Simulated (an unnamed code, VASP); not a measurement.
Ca in VASP and in the unnamed code

Contents of INCAR:

```
SYSTEM = Ca
PREC = Accurate
ENCUT = 520
EDIFF = 1E-6
ISMEAR = 0
SIGMA = 0.15
LREAL = .FALSE.
LASPH = .TRUE.
NELM = 80
ALGO = Normal
ISIF = 2
LWAVE = .FALSE.
LCHARG = .FALSE.
GGA = CA
NBANDS = 11
```

File KPOINTS:

```
Automatic mesh
0
G
  14 14 14
  0 0 0
```

Contents of POSCAR:

```
Ca
1.0
    0.0000000000      2.7942000000      2.7942000000
    2.8780260000      0.0000000000      2.7942000000
    2.8780260000      2.7942000000      0.0000000000
Ca
1
Direct
    0.0000000000      0.0000000000      0.0000000000
```

Input for the unnamed code:

```yaml
crystal:
  lattice:
    - [0.0, 2.7942, 2.7942]
    - [2.878026, 0.0, 2.7942]
    - [2.878026, 2.7942, 0.0]
  atoms:
    - { symbol: Ca, position: [0.0, 0.0, 0.0] }
basis:
  ecutwfc: 420
kpoints:
  mp_grid: { grid: [14, 14, 14] }
hamiltonian:
  xc: lda
scf:
  occupations: { method: gaussian, width: 0.15 }
output:
  forces: true
  stress: true
  eigenvalues: true
```

Change from the starting cell: strain +0.0300 x Voigt [1, 0, 0, 0, 0, 0], atoms carried along.

Alike in both runs: task single point; functional LDA; k mesh 14 × 14 × 14; occupations gaussian, width 0.15 eV; no spin polarisation.

|  | VASP | unnamed code |
| --- | --- | --- |
| version | VASP 6.6.1 | unnamed code |
| potentials or method | VASP PAW LDA potentials, release 64 (Ca_sv) | scalar-relativistic, plane waves, PAW |
| plane-wave cutoff (eV) | 520 | 420 |
| valence electrons in the cell | 10 | 10 |

```csv
,VASP,unnamed code,unnamed code less VASP
gap on the k mesh at the Fermi level (eV),none,none,-
pressure (GPa),-2.5,-2.5,+0.02
"traceless stress, the component that is largest in VASP (GPa)",-0.17,-0.17,-0.001
```

LDA's correlation is that of Perdew and Zunger in VASP and of Perdew and Wang (1992) in the unnamed code. A gap of «none» marks a metal or a gap that the smearing closes.

Time and hardware:

|  | VASP | unnamed code |
| --- | --- | --- |
| wall time | not given | 5.3 s |
| run on | 1 core | 1 thread |
| processor | Intel Xeon 8259CL | not recorded |
| launch command | `mpirun -np 1 vasp_std > vasp.out` | `dft run input.yaml --threads 1 --pin off --max-ram 1228MiB --backend cpu --events-out ev --progress --plain --runs-dir out` |

Each time is that of a single run on a host shared with other jobs, which can slow it. A time includes anything else that the run computed. The unnamed code was a development build. These times show the scale of the cost.
